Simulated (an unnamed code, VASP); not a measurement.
## Bi: VASP beside the unnamed code

```
Bi
1.0
     3.53282    0.00000    0.00000
    -1.76641    3.05951    0.00000
     0.00000    0.00000   11.77344
Bi
4
Direct
  0.00000 0.00000 0.00000
  0.00000 0.00000 0.50000
  0.33333 0.66667 0.25000
  0.66667 0.33333 0.75000
```

Alike in both runs: task single point; functional LDA; k mesh 12 × 12 × 3; occupations fermi-dirac, width 0.1 eV; no spin polarisation.

|  | VASP | unnamed code |
| --- | --- | --- |
| version | VASP 6.6.1 | unnamed code |
| potentials or method | VASP PAW LDA potentials, release 64 (Bi_d) | plane waves (420 eV) with PAW, scalar-relativistic |
| plane-wave cutoff (eV) | 520 | 420 |
| valence electrons in the cell | 60 | 60 |

VASP gave:

* pressure (GPa): -4.2
* traceless stress, the component that is largest in VASP (GPa): 0.36

Problem. What did the unnamed code give for the same quantities?

Solution. Pressure (GPa): -4.2; traceless stress, the component that is largest in VASP (GPa): 0.37.

The unnamed code warns that its potentials were made for another functional, while VASP's fit it. LDA's correlation is that of Perdew and Zunger in VASP and of Perdew and Wang (1992) in the unnamed code.

Spin-orbit coupling is off throughout.

Cost of the runs:

|  | VASP | unnamed code |
| --- | --- | --- |
| wall time | not given | 7.1 s |
| run on | 1 core | 2 threads |
| processor | Intel Xeon 6975P-C (Granite Rapids) | Arm Neoverse N1 |
| launch command | `mpirun -np 1 vasp_std > vasp.out` | not recorded |

Each run was timed once on a host shared with other jobs, which can slow it. A run may also have computed things that aren't shown. The unnamed code was a development build. These times show the scale of the cost.
